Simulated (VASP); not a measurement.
# O (P6_3/mmc) in VASP: further runs

The runs below take O through electric field gradients, with PBEsol.

All numbers are computed with VASP 6.6.1; they aren't measurements. Logs are shortened: lines on timing, memory, paths and dates and some standing lists are left out, and cuts for length are marked.

### 1 The cell of the first run

Symmetry: P6_3/mmc, No. 194, hexagonal system. The conventional cell has a = 2.561 Å, b = 2.561 Å, c = 6.641 Å, α = 90.00°, β = 90.00°, γ = 120.00°. Within 1.6 Å of O (site symmetry 3m) lie 1 O at 1.18 Å.

### 2 Electric field gradients, PBEsol (zz strain of +1 %)

The input, INCAR:

```
SYSTEM = O
PREC     = Accurate       ! precision mode
ENCUT    = 520            ! plane-wave cutoff, eV
EDIFF    = 1E-8           ! SCF threshold, eV
ISMEAR   = -1             ! smearing method
SIGMA    = 0.03           ! smearing width, eV
LREAL    = .False.        ! projectors in reciprocal space
LASPH    = .True.         ! aspherical terms in the spheres
NELM     = 120            ! most SCF steps
ALGO     = Normal         ! electronic algorithm
ISIF     = 2              ! what is computed and relaxed
LWAVE    = .False.        ! write WAVECAR
LCHARG   = .False.        ! write CHGCAR
GGA      = PS             ! functional
LEFG     = .True.       
NBANDS   = 20             ! bands
GGA_COMPAT= .False.
```

The input, KPOINTS:

```
regular mesh
0
Gamma
  13 13 5
  0 0 0
```

The input, POSCAR:

```
O
1.0
    2.5609995414      0.0000000000      0.0000000000
   -1.2804997707      2.2178906619      0.0000000000
    0.0000000000      0.0000000000      6.6407500000
O
4
Direct
    0.3333333333      0.6666666667      0.1610000000
    0.6666666667      0.3333333333      0.6610000000
    0.3333333333      0.6666666667      0.3390000000
    0.6666666667      0.3333333333      0.8390000000
```

Potentials or basis: VASP PAW PBE potentials, release 64 (O).

The run is started by

```console
$ cat potpaw_PBE.64/O/POTCAR > POTCAR
$ mpirun -np 1 vasp_std > vasp.out
```

OUTCAR:

```text
SYSTEM = O
   PREC = Accurate
   ENCUT = 520
   EDIFF = 1E-8
   ISMEAR = -1
   LREAL = .False.
   LASPH = .True.
   NELM = 120
   ISIF = 2
   GGA = PS

 ion  position               nearest neighbor table
   1  0.333  0.667  0.161-   3 1.18
   2  0.667  0.333  0.661-   4 1.18
   3  0.333  0.667  0.339-   1 1.18
   4  0.667  0.333  0.839-   2 1.18

  LATTYP: Found a hexagonal cell.
 ALAT       =     2.5609995414
 C/A-ratio  =     2.5930305307

  Lattice vectors:

 A1 = (   2.5609995414,   0.0000000000,   0.0000000000)
 A2 = (  -1.2804997707,   2.2178906619,   0.0000000000)
 A3 = (   0.0000000000,   0.0000000000,   6.6407500000)

Analysis of symmetry for initial positions (statically):
=====================================================================
 Subroutine PRICEL returns:
 Original cell was already a primitive cell.

 Routine SETGRP: Setting up the symmetry group for a
 hexagonal supercell.

 Subroutine GETGRP returns: Found 24 space group operations
 (whereof 12 operations were pure point group operations)
 out of a pool of 24 trial point group operations.

The static configuration has the point symmetry D_3d.
 The point group associated with its full space group is D_6h.

Analysis of symmetry for dynamics (positions and initial velocities):
=====================================================================
 Subroutine PRICEL returns:
 Original cell was already a primitive cell.

 Routine SETGRP: Setting up the symmetry group for a
 hexagonal supercell.

 Subroutine GETGRP returns: Found 24 space group operations
 (whereof 12 operations were pure point group operations)
 out of a pool of 24 trial point group operations.

The dynamic configuration has the point symmetry D_3d.
 The point group associated with its full space group is D_6h.

 Subroutine INISYM returns: Found 24 space group operations
 (whereof 12 operations are pure point group operations),
 and found     1 'primitive' translations

----------------------------------------------------------------------------------------

                                     Primitive cell

  volume of cell :      37.7196

  direct lattice vectors                    reciprocal lattice vectors
     2.560999541  0.000000000  0.000000000     0.390472542  0.225439427  0.000000000
    -1.280499771  2.217890662  0.000000000     0.000000000  0.450878854  0.000000000
     0.000000000  0.000000000  6.640750000     0.000000000  0.000000000  0.150585401

  length of vectors
     2.560999541  2.560999541  6.640750000     0.450878854  0.450878854  0.150585401

  position of ions in fractional coordinates (direct lattice)
     0.333333333  0.666666667  0.161000000
     0.666666667  0.333333333  0.661000000
     0.333333333  0.666666667  0.339000000
     0.666666667  0.333333333  0.839000000

  ion indices of the primitive-cell ions
   primitive index   ion index
                 1           1
                 2           2
                 3           3
                 4           4

----------------------------------------------------------------------------------------

 KPOINTS: regular mesh

Automatic generation of k-mesh.
 Grid dimensions read from file:
 generate k-points for:   13   13    5

 Generating k-lattice:

  Cartesian coordinates                     Fractional coordinates (reciprocal lattice)
     0.030036349  0.017341494  0.000000000     0.076923077 -0.000000000  0.000000000
     0.000000000  0.034682989  0.000000000     0.000000000  0.076923077  0.000000000
     0.000000000  0.000000000  0.030117080     0.000000000  0.000000000  0.200000000

  Length of vectors
     0.034682989  0.034682989  0.030117080

  Shift w.r.t. Gamma in fractional coordinates (k-lattice)
[... 36 lines left out ...]
   total plane-waves  NPLWV =  20000
   dimension x,y,z NGX =    20 NGY =   20 NGZ =   50
   dimension x,y,z NGXF=    40 NGYF=   40 NGZF=  100
   ions per type =               4
   NGX,Y,Z   is equivalent  to a cutoff of  12.98, 12.98, 12.52 a.u.
   NGXF,Y,Z  is equivalent  to a cutoff of  25.97, 25.97, 25.03 a.u.
 SYSTEM =  O
   PREC   = accura    normal or accurate (medium, high low for compatibility)
   ISTART =      0    job   : 0-new  1-cont  2-samecut
   ICHARG =      2    charge: 1-file 2-atom 10-const
   ISPIN  =      1    spin polarized calculation?
   LNONCOLLINEAR =      F non collinear calculations
   LSORBIT =      F    spin-orbit coupling
   LASPH  =      T    aspherical Exc in radial PAW
   ENCUT  =  520.0 eV  38.22 Ry    6.18 a.u.   4.76  4.76 12.35*2*pi/ulx,y,z
   NELM   =    120;   NELMIN=  2; NELMDL= -5     # of ELM steps
   EDIFF  = 0.1E-07   stopping-criterion for ELM
   LREAL  =      F    real-space projection
   EDIFFG = 0.1E-06   stopping-criterion for IOM
   NSW    =      0    number of steps for IOM
   IBRION =     -1    ionic relax: 0-MD 1-quasi-New 2-CG
   NFREE  =      0    steps in history (QN), initial steepest desc. (CG)
   ISIF   =      2    stress and relaxation
   ISYM   =      2    0-nonsym 1-usesym 2-fastsym
   POTIM  = 0.5000    time-step for ionic-motion
   TEBEG  =    0.0;   TEEND  =   0.0 temperature during run
   PSTRESS=    0.0 pullay stress
   NELECT =      24.0000    total number of electrons
   NUPDOWN=      -1.0000    fix difference up-down
   EMIN   =  10.00;   EMAX   =-10.00  energy-range for DOS
   EFERMI =   0.00;   METHOD = LEGACY
   ISMEAR =    -1;   SIGMA  =   0.03  broadening in eV -4-tet -1-fermi 0-gaus
   EFERMI_NEDOS =   21; number of points for ismear=-14 and -15
   IALGO  =     38    algorithm
   IMIX   =      4    mixing-type and parameters
     AMIX     =   0.40;   BMIX     =  1.00
     AMIX_MAG =   1.60;   BMIX_MAG =  1.00
  volume/ion in A,a.u.               =       9.43        63.64
  Fermi-wavevector in a.u.,A,eV,Ry     =   1.408066  2.660859 26.975586  1.982650
  Thomas-Fermi vector in A             =   2.530261
   LORBIT       =      0    0 simple, 1 ext, 2 COOP (PROOUT), +10 PAW based schemes
   GGA     = PS    functional components
   LHFCALC =     F    Hartree Fock is set to
   AEXX    =    0.0000 exact exchange contribution
   IVDW    =     0    specifies the selected vdW correction
   LEPSILON=     F    determine dielectric tensor
   LRPA    =     F    only Hartree local field effects (RPA)
 non-spin polarized calculation
  energy-cutoff  :      520.00
  volume of cell :       37.72
 maximum number of plane-waves:      1030
 NGX is ok and might be reduce to    20

 number of electron      23.9999993 magnetization

 Free energy of the ion-electron system (eV)
  ---------------------------------------------------
  ext. energy  EPLUGINS =         0.00000000
  ---------------------------------------------------
  free energy    TOTEN  =       -20.05194127 eV

  energy without entropy =      -20.04333593  energy(sigma->0) =      -20.04763860

 E-fermi :   2.1458     XC(G=0): -10.8020

 val. band max:        2.1258163064   @ k =   0.2308  -0.0000   0.2000
 cond. band min:       2.1469093398   @ k =   0.2308  -0.0000   0.0000
 fundamental gap:      0.0210930334
 Fermi energy:         2.1457694878

 k-point     1 :       0.0000    0.0000    0.0000
  band No.  band energies     occupation
      1     -26.4971      2.00000
      2     -26.3589      2.00000
      3     -13.7752      2.00000
      4     -11.9498      2.00000
      5      -7.8666      2.00000
      6      -4.9150      2.00000
[... 541 lines left out ...]
     19      17.5876      0.00000
     20      17.7097      0.00000

 [... further k-points ...]

------------------------ aborting loop because EDIFF is reached ----------------------------------------

  FORCE on cell =-STRESS in cart. coord.  units (eV):
  Direction    XX          YY          ZZ          XY          YZ          ZX
  --------------------------------------------------------------------------------------
  -------------------------------------------------------------------------------------
  Total       -1.3318272     -1.3318272     11.3590103      0.0000000      0.0000000      0.0000000
  in kB      -56.5707194    -56.5707194    482.4855494      0.0000000      0.0000000      0.0000000
  external PRESSURE =     123.1147035 kB  Pullay stress =       0.0000000 kB

 VOLUME and BASIS-vectors are now :
 -----------------------------------------------------------------------------
  energy-cutoff  :      520.00
  volume of cell :       37.72
      direct lattice vectors                 reciprocal lattice vectors
     2.560999541  0.000000000  0.000000000     0.390472542  0.225439427  0.000000000
    -1.280499771  2.217890662  0.000000000     0.000000000  0.450878854  0.000000000
     0.000000000  0.000000000  6.640750000     0.000000000  0.000000000  0.150585401

 POSITION                                       TOTAL-FORCE (eV/Angst)
 -----------------------------------------------------------------------------------
     -0.00000      1.47859      1.06916         0.000000     -0.000000     -3.401046
      1.28050      0.73930      4.38954        -0.000000      0.000000     -3.401046
     -0.00000      1.47859      2.25121         0.000000     -0.000000      3.401046
      1.28050      0.73930      5.57159        -0.000000      0.000000      3.401046
 -----------------------------------------------------------------------------------
    total drift:                               -0.000000      0.000000      0.000000

  FREE ENERGIE OF THE ION-ELECTRON SYSTEM (eV)
  ---------------------------------------------------
  free  energy   TOTEN  =       -20.0519412659 eV

  energy  without entropy=      -20.0433359265  energy(sigma->0) =      -20.04763860

 Electric field gradients (V/A^2)
---------------------------------------------------------------------
 ion       V_xx      V_yy      V_zz      V_xy      V_xz      V_yz
---------------------------------------------------------------------
   1     -57.184   -57.187   114.371    -0.002     0.000    -0.000
   2     -57.184   -57.187   114.371    -0.002    -0.000     0.000
   3     -57.184   -57.187   114.371    -0.002    -0.000     0.000
   4     -57.184   -57.187   114.371    -0.002     0.000    -0.000
---------------------------------------------------------------------

 Electric field gradients after diagonalization (V/A^2)
 (convention: |V_zz| > |V_xx| > |V_yy|)
----------------------------------------------------------------------
 ion       V_xx      V_yy      V_zz     asymmetry (V_yy - V_xx)/ V_zz
----------------------------------------------------------------------
   1     -57.188   -57.183   114.371       0.000
   2     -57.188   -57.183   114.371       0.000
   3     -57.188   -57.183   114.371       0.000
   4     -57.188   -57.183   114.371       0.000
----------------------------------------------------------------------

           NMR quadrupolar parameters

 Cq : quadrupolar parameter    Cq=e*Q*V_zz/h
 eta: asymmetry parameters     (V_yy - V_xx)/ V_zz
 Q  : nuclear electric quadrupole moment in mb (millibarn)
----------------------------------------------------------------------
 ion       Cq(MHz)       eta       Q (mb)
----------------------------------------------------------------------
   1       0.277       0.000       1.000
   2       0.277       0.000       1.000
   3       0.277       0.000       1.000
   4       0.277       0.000       1.000
----------------------------------------------------------------------
```

Run time: 45 s. Hardware: 1 thread of Intel Xeon (Emerald Rapids), shared host; peak memory 0.16 GiB.

What came out:

| Property | Result |
| --- | --- |
| Free energy | -20.0519 eV |
| Pressure | 12.3 GPa |
| Largest force | 3.401 eV/Å |
| Band gap on the k mesh | zero (bands 12 and 13 overlap by 1.98 eV) |
| Largest electric field gradient by atom | O +114.4 V/Å² |

Forces on the atoms (eV/Å):
```
O    0.000  0.000 -3.401
O    0.000  0.000 -3.401
O    0.000  0.000  3.401
O    0.000  0.000  3.401
```

Electric field gradients, principal values (V/Å²):
```csv
atom,least,middle,greatest (by size)
1 O,-57.183,-57.188,114.371
2 O,-57.183,-57.188,114.371
3 O,-57.183,-57.188,114.371
4 O,-57.183,-57.188,114.371
```

Caveat: the cell differs from its parent crystal (zz strain of +1 %); the standard files for N, O and F lose accuracy on very short bonds; spin is off for a triplet molecule; the stress differs along the axes, from -6 to 48 GPa; this functional lacks dispersion, which holds the molecules together, so the pressure and a relaxed volume are unreliable; without QUAD_EFG the Cq values of the log hold for a quadrupole moment of 1 mb, not for the nuclei; the PAW data sets were made with another functional, which shifts forces and pressure a little.

[end of part 1 of 2]

The gap in the log of VASP goes by the Fermi energy; the results here count the filled bands.